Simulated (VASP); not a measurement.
# Zr (P2_1/m) in VASP: a series of runs

Zr is run at these levels: PBE; tasks: single point.

Everything below comes from runs of VASP 6.6.1. Logs are shortened: lines on timing, memory, paths and dates and some standing lists are left out, and cuts for length are marked.

**1. The cell of the first run**

The structure is monoclinic, space group P2_1/m (No. 11). Conventional cell: a = 3.232 Å, b = 5.147 Å, c = 3.232 Å, α = 90.00°, β = 120.00°, γ = 90.00°. Zr (site symmetry m) has 12 Zr at 2.84 to 3.45 Å within 3.7 Å.

**2. Single point, PBE (atom 1 (Zr) moved by (-0.600, -0.300) A along x and y)**

Contents of INCAR:

```
SYSTEM = Zr
  PREC = Accurate
  ENCUT = 520
  EDIFF = 1E-6
  ISMEAR = 0
  SIGMA = 0.15
  LREAL = .False.
  LASPH = .True.
  NELM = 60
  ALGO = Fast
  ISIF = 2
  LWAVE = .False.
  LCHARG = .True.
  GGA = PE
  LELF = .True.
  LVHAR = .True.
  NBANDS = 19
```

Contents of KPOINTS:

```
regular mesh
0
Gamma
  18 18 10
  0 0 0
```

Contents of POSCAR:

```
Zr
1.0
    3.2319982225      0.0000000000      0.0000000000
   -1.6159991112      2.7989925657      0.0000000000
    0.0000000000      0.0000000000      5.1470000000
Zr
2
Direct
    0.0940989565      0.5594852459      0.2500000000
    0.6666666667      0.3333333333      0.7500000000
```

Potentials or basis: VASP PAW PBE potentials, release 64 (Zr_sv).

On the command line:

```bash
> cat potpaw_PBE.64/Zr_sv/POTCAR > POTCAR
> mpirun -np 1 vasp_std > vasp.out
```

OUTCAR:

```text
SYSTEM = Zr
   PREC = Accurate
   ENCUT = 520
   EDIFF = 1E-6
   ISMEAR = 0
   LREAL = .False.
   LASPH = .True.
   NELM = 60
   ISIF = 2
   GGA = PE

 ion  position               nearest neighbor table
   1  0.094  0.559  0.250-   2 2.84   2 2.84   2 3.42   2 3.42   2 3.45   2 3.45
   2  0.667  0.333  0.750-   1 2.84   1 2.84   1 3.42   1 3.42   1 3.45   1 3.45

  LATTYP: Found a hexagonal cell.
 ALAT       =     3.2319982225
 C/A-ratio  =     1.5925132521

  Lattice vectors:

 A1 = (   3.2319982225,   0.0000000000,   0.0000000000)
 A2 = (  -1.6159991112,   2.7989925657,   0.0000000000)
 A3 = (   0.0000000000,   0.0000000000,   5.1470000000)

Analysis of symmetry for initial positions (statically):
=====================================================================
 Subroutine PRICEL returns:
 Original cell was already a primitive cell.

 Routine SETGRP: Setting up the symmetry group for a
 hexagonal supercell.

 Subroutine GETGRP returns: Found  4 space group operations
 (whereof  1 operations were pure point group operations)
 out of a pool of 24 trial point group operations.

The static configuration has the point symmetry C_1 .
 The point group associated with its full space group is C_2h.

Analysis of symmetry for dynamics (positions and initial velocities):
=====================================================================
 Subroutine PRICEL returns:
 Original cell was already a primitive cell.

 Routine SETGRP: Setting up the symmetry group for a
 hexagonal supercell.

 Subroutine GETGRP returns: Found  4 space group operations
 (whereof  1 operations were pure point group operations)
 out of a pool of 24 trial point group operations.

The dynamic configuration has the point symmetry C_1 .
 The point group associated with its full space group is C_2h.

 Subroutine INISYM returns: Found  4 space group operations
 (whereof  1 operations are pure point group operations),
 and found     1 'primitive' translations

----------------------------------------------------------------------------------------

                                     Primitive cell

  volume of cell :      46.5615

  direct lattice vectors                    reciprocal lattice vectors
     3.231998223  0.000000000  0.000000000     0.309406111  0.178635701  0.000000000
    -1.615999111  2.798992566  0.000000000     0.000000000  0.357271403  0.000000000
     0.000000000  0.000000000  5.147000000     0.000000000  0.000000000  0.194287935

  length of vectors
     3.231998223  3.231998222  5.147000000     0.357271403  0.357271403  0.194287935

  position of ions in fractional coordinates (direct lattice)
[... 79 lines left out ...]
   EDIFF  = 0.1E-05   stopping-criterion for ELM
   LREAL  =      F    real-space projection
   EDIFFG = 0.1E-04   stopping-criterion for IOM
   NSW    =      0    number of steps for IOM
   IBRION =     -1    ionic relax: 0-MD 1-quasi-New 2-CG
   NFREE  =      0    steps in history (QN), initial steepest desc. (CG)
   ISIF   =      2    stress and relaxation
   ISYM   =      2    0-nonsym 1-usesym 2-fastsym
   POTIM  = 0.5000    time-step for ionic-motion
   TEBEG  =    0.0;   TEEND  =   0.0 temperature during run
   PSTRESS=    0.0 pullay stress
   NELECT =      24.0000    total number of electrons
   NUPDOWN=      -1.0000    fix difference up-down
   EMIN   =  10.00;   EMAX   =-10.00  energy-range for DOS
   EFERMI =   0.00;   METHOD = LEGACY
   ISMEAR =     0;   SIGMA  =   0.15  broadening in eV -4-tet -1-fermi 0-gaus
   EFERMI_NEDOS =   21; number of points for ismear=-14 and -15
   IALGO  =     68    algorithm
   IMIX   =      4    mixing-type and parameters
     AMIX     =   0.40;   BMIX     =  1.00
     AMIX_MAG =   1.60;   BMIX_MAG =  1.00
  volume/ion in A,a.u.               =      23.28       157.11
  Fermi-wavevector in a.u.,A,eV,Ry     =   1.312612  2.480476 23.442147  1.722949
  Thomas-Fermi vector in A             =   2.442992
   LORBIT       =      0    0 simple, 1 ext, 2 COOP (PROOUT), +10 PAW based schemes
   GGA     = PE    functional components
   LHFCALC =     F    Hartree Fock is set to
   AEXX    =    0.0000 exact exchange contribution
   IVDW    =     0    specifies the selected vdW correction
   LEPSILON=     F    determine dielectric tensor
   LRPA    =     F    only Hartree local field effects (RPA)
 non-spin polarized calculation
 RMM-DIIS sequential band-by-band and
 Gauss-broadening in eV      SIGMA  =   0.15
  energy-cutoff  :      520.00
  volume of cell :       46.56
 maximum number of plane-waves:      1284
   NGX = 13   NGY = 13   NGZ = 19

 number of electron      24.0000000 magnetization

 Free energy of the ion-electron system (eV)
  ---------------------------------------------------
  ext. energy  EPLUGINS =         0.00000000
  ---------------------------------------------------
  free energy    TOTEN  =       -16.82924333 eV

  energy without entropy =      -16.80152392  energy(sigma->0) =      -16.81538362

 E-fermi :   8.7582     XC(G=0): -11.0674

 val. band max:        8.7574109972   @ k =   0.2778   0.2222   0.3000
 cond. band min:       8.7594128264   @ k =   0.5000  -0.1111  -0.3000
 fundamental gap:      0.0020018292
 Fermi energy:         8.7581550205

 k-point     1 :       0.0000    0.0000    0.0000
  band No.  band energies     occupation
      1     -39.9186      2.00000
      2     -39.6956      2.00000
      3     -18.6318      2.00000
      4     -17.5619      2.00000
      5     -17.5224      2.00000
      6     -17.4425      2.00000
[... 505 lines left out ...]
      6     -17.6843      2.00000
[... 11 lines left out ...]
     18      13.9241      0.00000
     19      14.0809      0.00000

 [... further k-points ...]

------------------------ aborting loop because EDIFF is reached ----------------------------------------

  FORCE on cell =-STRESS in cart. coord.  units (eV):
  Direction    XX          YY          ZZ          XY          YZ          ZX
  --------------------------------------------------------------------------------------
  -------------------------------------------------------------------------------------
  Total       -0.0075906     -1.1054844      0.2950251      0.9677715      0.0000000      0.0000000
  in kB       -0.2611914    -38.0396188     10.1517886     33.3009325      0.0000000      0.0000000
  external PRESSURE =      -9.3830072 kB  Pullay stress =       0.0000000 kB

 VOLUME and BASIS-vectors are now :
 -----------------------------------------------------------------------------
  energy-cutoff  :      520.00
  volume of cell :       46.56
      direct lattice vectors                 reciprocal lattice vectors
     3.231998223  0.000000000  0.000000000     0.309406111  0.178635701  0.000000000
    -1.615999111  2.798992566  0.000000000     0.000000000  0.357271403  0.000000000
     0.000000000  0.000000000  5.147000000     0.000000000  0.000000000  0.194287935

 POSITION                                       TOTAL-FORCE (eV/Angst)
 -----------------------------------------------------------------------------------
     -0.60000      1.56600      1.28675         0.681097      0.403505      0.000000
      1.61600      0.93300      3.86025        -0.681097     -0.403505      0.000000
 -----------------------------------------------------------------------------------
    total drift:                               -0.000001     -0.000001     -0.000000

  FREE ENERGIE OF THE ION-ELECTRON SYSTEM (eV)
  ---------------------------------------------------
  free  energy   TOTEN  =       -16.8292433308 eV

  energy  without entropy=      -16.8015239156  energy(sigma->0) =      -16.81538362
```

OSZICAR:

```text
N       E                     dE             d eps       ncg     rms          rms(c)
DAV:   1     0.216532828271E+03    0.21653E+03   -0.13277E+04 37416   0.125E+03
DAV:   2    -0.149973580036E+01   -0.21803E+03   -0.21396E+03 42888   0.369E+02
DAV:   3    -0.171528158162E+02   -0.15653E+02   -0.15482E+02 68634   0.712E+01
[... 11 lines left out ...]
RMM:  15    -0.168292348154E+02   -0.63278E-05   -0.61820E-05 63009   0.519E-02    0.775E-03
RMM:  16    -0.168292385871E+02   -0.37717E-05   -0.35009E-05 60612   0.290E-02    0.591E-03
RMM:  17    -0.168292408065E+02   -0.22194E-05   -0.17114E-05 49663   0.207E-02    0.413E-03
RMM:  18    -0.168292424060E+02   -0.15996E-05   -0.11796E-05 46822   0.170E-02    0.202E-03
RMM:  19    -0.168292433308E+02   -0.92479E-06   -0.71998E-06 40953   0.131E-02
   1 F= -.16829243E+02 E0= -.16815384E+02  d E =-.277194E-01
```

Wall time 12 min (1 thread of Intel Xeon Platinum 8259CL at 2.50GHz (Skylake/Cascade Lake), shared host); peak memory 0.73 GiB.

What came out:

| Quantity | Value |
| --- | --- |
| Free energy | -16.8292 eV |
| Pressure | -0.9 GPa |
| Largest force | 0.792 eV/Å |
| Band gap on the k mesh | zero (bands 12 and 13 overlap by 1.81 eV) |

Forces in eV/Å, atoms in the order of the input:
```
Zr   0.681  0.404  0.000
Zr  -0.681 -0.404  0.000
```

Levels at points of the mesh, in eV from the Fermi level:
```
           k point  band 10  band 11  band 12  band 13  band 14  band 15
(0.00, 0.00, 0.00)    -2.56     0.13     1.15     1.24     1.33     1.52
(0.50, 0.00, 0.00)    -1.44    -0.99    -0.42    -0.25     0.83     1.18
(0.00, 0.50, 0.00)    -2.39    -1.89     0.30     0.81     1.57     2.14
(0.50, 0.50, 0.00)    -2.48    -1.95     0.33     0.96     1.42     2.41
(0.00, 0.00, 0.50)    -3.72    -0.04    -0.04     0.88     0.88     1.44
(0.50, 0.00, 0.50)    -2.82    -0.97    -0.97     2.07     2.07     2.46
(0.00, 0.50, 0.50)    -2.45    -1.36    -1.36     1.42     1.42     3.61
(0.50, 0.50, 0.50)    -2.38    -1.35    -1.35     1.32     1.32     3.60
```

Caveat: the cell differs from its parent crystal (atom 1 (Zr) moved by (-0.600, -0.300) A along x and y).

**3. Single point, PBE (atom 1 (Zr) moved by (-0.600, +0.300) A along x and y)**

Contents of INCAR:

```
SYSTEM = Zr
PREC     = Accurate       ! precision mode
ENCUT    = 520            ! plane-wave cutoff, eV
EDIFF    = 1E-6           ! SCF threshold, eV
ISMEAR   = 0              ! smearing method
SIGMA    = 0.15           ! smearing width, eV
LREAL    = .FALSE.        ! projectors in reciprocal space
LASPH    = .TRUE.         ! aspherical terms in the spheres
NELM     = 100            ! most SCF steps
ALGO     = Fast           ! electronic algorithm
ISIF     = 2              ! what is computed and relaxed
LWAVE    = .FALSE.        ! write WAVECAR
LCHARG   = .FALSE.        ! write CHGCAR
GGA      = PE             ! functional
NBANDS   = 19             ! bands
```

Contents of KPOINTS:

```
Automatic mesh
0
G
  18 18 10
  0 0 0
```

POSCAR: that of step 2 with these lines changed.

```diff
@@ -8,3 +8,3 @@
 Direct
-    0.0940989565      0.5594852459      0.2500000000
+    0.2012803773      0.7738480875      0.2500000000
     0.6666666667      0.3333333333      0.7500000000
```

Potentials or basis: VASP PAW PBE potentials, release 64 (Zr_sv).

On the command line:

```bash
> cat potpaw_PBE.64/Zr_sv/POTCAR > POTCAR
> mpirun -np 1 vasp_std > vasp.out
```

OUTCAR:

```text
SYSTEM = Zr
   PREC = Accurate
   ENCUT = 520
   EDIFF = 1E-6
   ISMEAR = 0
   LREAL = .FALSE.
   LASPH = .TRUE.
   NELM = 100
   ISIF = 2
   GGA = PE

 ion  position               nearest neighbor table
   1  0.201  0.774  0.250-   2 3.03   2 3.03   2 3.07   2 3.07   2 3.61   2 3.61
   2  0.667  0.333  0.750-   1 3.03   1 3.03   1 3.07   1 3.07   1 3.61   1 3.61

  LATTYP: Found a hexagonal cell.
 ALAT       =     3.2319982225
 C/A-ratio  =     1.5925132521

  Lattice vectors:

 A1 = (   3.2319982225,   0.0000000000,   0.0000000000)
 A2 = (  -1.6159991112,   2.7989925657,   0.0000000000)
 A3 = (   0.0000000000,   0.0000000000,   5.1470000000)

Analysis of symmetry for initial positions (statically):
=====================================================================
 Subroutine PRICEL returns:
 Original cell was already a primitive cell.

 Routine SETGRP: Setting up the symmetry group for a
 hexagonal supercell.

 Subroutine GETGRP returns: Found  4 space group operations
 (whereof  1 operations were pure point group operations)
 out of a pool of 24 trial point group operations.

The static configuration has the point symmetry C_1 .
 The point group associated with its full space group is C_2h.

Analysis of symmetry for dynamics (positions and initial velocities):
=====================================================================
 Subroutine PRICEL returns:
 Original cell was already a primitive cell.

 Routine SETGRP: Setting up the symmetry group for a
 hexagonal supercell.

 Subroutine GETGRP returns: Found  4 space group operations
 (whereof  1 operations were pure point group operations)
 out of a pool of 24 trial point group operations.

The dynamic configuration has the point symmetry C_1 .
 The point group associated with its full space group is C_2h.

 Subroutine INISYM returns: Found  4 space group operations
 (whereof  1 operations are pure point group operations),
 and found     1 'primitive' translations

[... 111 lines left out ...]
   IALGO  =     68    algorithm
   IMIX   =      4    mixing-type and parameters
     AMIX     =   0.40;   BMIX     =  1.00
     AMIX_MAG =   1.60;   BMIX_MAG =  1.00
  volume/ion in A,a.u.               =      23.28       157.11
  Fermi-wavevector in a.u.,A,eV,Ry     =   1.312612  2.480476 23.442147  1.722949
  Thomas-Fermi vector in A             =   2.442992
   LORBIT       =      0    0 simple, 1 ext, 2 COOP (PROOUT), +10 PAW based schemes
   GGA     = PE    functional components
   LHFCALC =     F    Hartree Fock is set to
   AEXX    =    0.0000 exact exchange contribution
   IVDW    =     0    specifies the selected vdW correction
   LEPSILON=     F    determine dielectric tensor
   LRPA    =     F    only Hartree local field effects (RPA)
 non-spin polarized calculation
 RMM-DIIS sequential band-by-band and
 Gauss-broadening in eV      SIGMA  =   0.15
  energy-cutoff  :      520.00
  volume of cell :       46.56
 maximum number of plane-waves:      1284
   NGX = 13   NGY = 13   NGZ = 19

 number of electron      24.0000000 magnetization

 Free energy of the ion-electron system (eV)
  ---------------------------------------------------
  ext. energy  EPLUGINS =         0.00000000
  ---------------------------------------------------
  free energy    TOTEN  =       -16.92679462 eV

  energy without entropy =      -16.89179245  energy(sigma->0) =      -16.90929354

 E-fermi :   8.7655     XC(G=0): -11.0714

 val. band max:        8.7633928154   @ k =   0.0556   0.1667  -0.2000
 cond. band min:       8.7681364691   @ k =  -0.1667   0.3889   0.4000
 fundamental gap:      0.0047436538
 Fermi energy:         8.7654638987

 k-point     1 :       0.0000    0.0000    0.0000
  band No.  band energies     occupation
      1     -39.8185      2.00000
      2     -39.6399      2.00000
      3     -18.3919      2.00000
      4     -17.5734      2.00000
      5     -17.4241      2.00000
      6     -17.3591      2.00000
[... 505 lines left out ...]
      6     -17.6159      2.00000
[... 11 lines left out ...]
     18      13.9985      0.00000
     19      14.3112      0.00000

 [... further k-points ...]

------------------------ aborting loop because EDIFF is reached ----------------------------------------

  FORCE on cell =-STRESS in cart. coord.  units (eV):
  Direction    XX          YY          ZZ          XY          YZ          ZX
  --------------------------------------------------------------------------------------
  -------------------------------------------------------------------------------------
  Total       -0.7104114     -0.4805983      0.4798614      0.2981835      0.0000000      0.0000000
  in kB      -24.4451951    -16.5373440     16.5119876     10.2604671      0.0000000      0.0000000
  external PRESSURE =      -8.1568505 kB  Pullay stress =       0.0000000 kB

 VOLUME and BASIS-vectors are now :
 -----------------------------------------------------------------------------
  energy-cutoff  :      520.00
  volume of cell :       46.56
      direct lattice vectors                 reciprocal lattice vectors
     3.231998223  0.000000000  0.000000000     0.309406111  0.178635701  0.000000000
    -1.615999111  2.798992566  0.000000000     0.000000000  0.357271403  0.000000000
     0.000000000  0.000000000  5.147000000     0.000000000  0.000000000  0.194287935

 POSITION                                       TOTAL-FORCE (eV/Angst)
 -----------------------------------------------------------------------------------
     -0.60000      2.16600      1.28675         0.179486     -0.071096      0.000000
      1.61600      0.93300      3.86025        -0.179486      0.071096      0.000000
 -----------------------------------------------------------------------------------
    total drift:                                0.000000     -0.000000      0.000000

  FREE ENERGIE OF THE ION-ELECTRON SYSTEM (eV)
  ---------------------------------------------------
  free  energy   TOTEN  =       -16.9267946245 eV

  energy  without entropy=      -16.8917924501  energy(sigma->0) =      -16.90929354
```

OSZICAR:

```text
N       E                     dE             d eps       ncg     rms          rms(c)
DAV:   1     0.215169102218E+03    0.21517E+03   -0.13272E+04 37400   0.125E+03
DAV:   2    -0.145682393815E+01   -0.21663E+03   -0.21259E+03 42865   0.368E+02
DAV:   3    -0.171916654689E+02   -0.15735E+02   -0.15563E+02 68517   0.710E+01
[... 11 lines left out ...]
RMM:  15    -0.169267853001E+02   -0.89418E-05   -0.73492E-05 64539   0.476E-02    0.805E-03
RMM:  16    -0.169267895555E+02   -0.42554E-05   -0.35999E-05 57529   0.276E-02    0.560E-03
RMM:  17    -0.169267921758E+02   -0.26203E-05   -0.20001E-05 50466   0.210E-02    0.289E-03
RMM:  18    -0.169267937457E+02   -0.15700E-05   -0.12642E-05 43119   0.164E-02    0.106E-03
RMM:  19    -0.169267946245E+02   -0.87879E-06   -0.78657E-06 40450   0.130E-02
   1 F= -.16926795E+02 E0= -.16909294E+02  d E =-.350022E-01
```

stdout:

```text
POSCAR found type information on POSCAR Zr
 POSCAR found :  1 types and       2 ions
 scaLAPACK will be used
 LDA part: xc-table for (Slater+PW92), standard interpolation
 POSCAR, INCAR and KPOINTS ok, starting setup
 FFT: planning ... GRIDC
 FFT: planning ... GRID_SOFT
 FFT: planning ... GRID
 WAVECAR not read
 entering main loop
WARNING in EDDRMM: call to ZHEGV failed, returncode =   6  3     10
WARNING in EDDRMM: call to ZHEGV failed, returncode =   8  4     11
WARNING in EDDRMM: call to ZHEGV failed, returncode =   8  4      9
WARNING in EDDRMM: call to ZHEGV failed, returncode =   8  4     11
WARNING in EDDRMM: call to ZHEGV failed, returncode =   8  4      5
WARNING in EDDRMM: call to ZHEGV failed, returncode =   6  3     15
WARNING in EDDRMM: call to ZHEGV failed, returncode =   6  3     16
WARNING in EDDRMM: call to ZHEGV failed, returncode =   8  4     10
WARNING in EDDRMM: call to ZHEGV failed, returncode =   8  4     18
WARNING in EDDRMM: call to ZHEGV failed, returncode =   6  3     17
[... 23 lines left out ...]
WARNING in EDDRMM: call to ZHEGV failed, returncode =   6  3      7
WARNING in EDDRMM: call to ZHEGV failed, returncode =   6  3      5
WARNING in EDDRMM: call to ZHEGV failed, returncode =   8  4      8
WARNING in EDDRMM: call to ZHEGV failed, returncode =   6  3      7
WARNING in EDDRMM: call to ZHEGV failed, returncode =   8  4      5
WARNING in EDDRMM: call to ZHEGV failed, returncode =   8  4      4
WARNING in EDDRMM: call to ZHEGV failed, returncode =   8  4      5
WARNING in EDDRMM: call to ZHEGV failed, returncode =   8  4      5
WARNING in EDDRMM: call to ZHEGV failed, returncode =   6  3     10
WARNING in EDDRMM: call to ZHEGV failed, returncode =   6  3     10
```

Wall time 13 min (1 thread of Intel Xeon Platinum 8259CL at 2.50GHz (Skylake/Cascade Lake), shared host); peak memory 0.73 GiB.

Results:

* Free energy: -16.9268 eV
* Pressure: -0.8 GPa
* Largest force: 0.193 eV/Å
* Band gap on the k mesh: zero (bands 12 and 13 overlap by 1.32 eV)

Forces in eV/Å, atoms in the order of the input:
```
Zr   0.179 -0.071  0.000
Zr  -0.179  0.071  0.000
```

Caveat: the cell differs from its parent crystal (atom 1 (Zr) moved by (-0.600, +0.300) A along x and y).
